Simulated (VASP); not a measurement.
The system is SiB6.

```
CELL_PARAMETERS angstrom
4.24816 0.00000 0.00000
-2.12408 3.67902 0.00000
0.00000 0.00000 4.29097
ATOMIC_POSITIONS crystal
Si 0.00000 0.00000 0.50000
B 0.45875 0.00000 0.00000
B 0.00000 0.45875 0.00000
B 0.54125 0.54125 0.00000
B 0.33333 0.66667 0.50000
B 0.66667 0.33333 0.50000
B 0.00000 0.00000 0.00000
```

The cell was generated, and may not be a known phase.

| Quantity | Value |
| --- | --- |
| Program | VASP 6.6.1 |
| Task | relaxation of cell and atoms |
| Functional | PBE |
| Potentials or basis | VASP PAW PBE potentials, release 64 (Si, B) |
| Cutoff | 500 eV |
| k mesh | 4 × 4 × 4 |
| Occupations | gaussian, width 0.2 eV |
| Spin | no spin polarisation |

At the start: pressure -30.1 GPa; volume 9.58 Å³/atom.

Question: How do energy, volume and symmetry change on relaxing?

Answer: Over 22 steps the energy falls by 590.6 meV/atom and the volume is 9.62 Å³/atom (+0.4 %); space group P-62m (No. 189, to 0.1 Å) before, P6/mmm (No. 191, to 0.1 Å).

The path:
```tsv
step	energy change (eV)	largest force (eV/Å)	pressure (GPa)	volume (Å³)
1	0.0000	0.3668	-30.08	67.06
2	-2.1181	0.6210	5.94	50.97
3	-2.1314	0.5212	1.79	51.89
4	-2.1975	0.4294	1.17	52.12
5	-2.2293	0.4051	0.40	52.24
6	-2.3498	0.3674	-0.01	52.44
7	-2.6103	0.3075	0.16	52.77
8	-2.9680	0.7427	6.17	53.13
9	0.1744	9.0409	57.39	52.75
10	-3.0303	0.8918	8.52	53.16
11	-3.0986	1.0691	7.68	53.97
12	-3.2874	1.7128	5.97	56.33
13	-3.4464	3.0787	9.69	60.81
14	-3.5389	2.9833	8.91	61.86
15	-3.7153	2.7242	6.71	64.99
16	-3.6985	2.1637	4.40	71.18
17	-3.7595	2.4865	5.35	67.78
18	-3.8887	2.0087	3.02	67.98
19	-4.0875	0.7424	-3.03	68.57
20	-4.0971	0.4637	-4.35	68.71
21	-4.1200	0.2989	-2.71	68.16
22	-4.1339	0.0333	-0.12	67.33
```

Final structure:
```yaml
crystal:
  lattice:
    - [3.46384, 0.00000, 0.00000]
    - [-1.73192, 2.99977, 0.00000]
    - [0.00000, 0.00000, 6.48000]
  atoms:
    - { symbol: Si, position: [0.00000, 0.00000, 0.50000] }
    - { symbol: B, position: [0.50037, 0.00000, 0.00000] }
    - { symbol: B, position: [0.00000, 0.50037, 0.00000] }
    - { symbol: B, position: [0.49963, 0.49963, 0.00000] }
    - { symbol: B, position: [0.33333, 0.66667, 0.50000] }
    - { symbol: B, position: [0.66667, 0.33333, 0.50000] }
    - { symbol: B, position: [0.00000, 0.00000, 0.00000] }
```

Caveat: the k points lie up to 0.52 Å⁻¹ apart in the final cell, too coarse for converged energies and pressures of a metal; a cell axis changed by over 15 % at a fixed basis, so the end point is rough; the relaxation stopped at a loose force limit of 0.08 eV/Å, so its end isn't a converged minimum.

The PBE cell relaxation behind this (7 atoms in its input) took 2.6 min (wall time) on one MPI rank of Intel Xeon 8481C. The command was `mpirun -np 1 vasp_std > vasp.out`. The host was shared, so the time is rough.
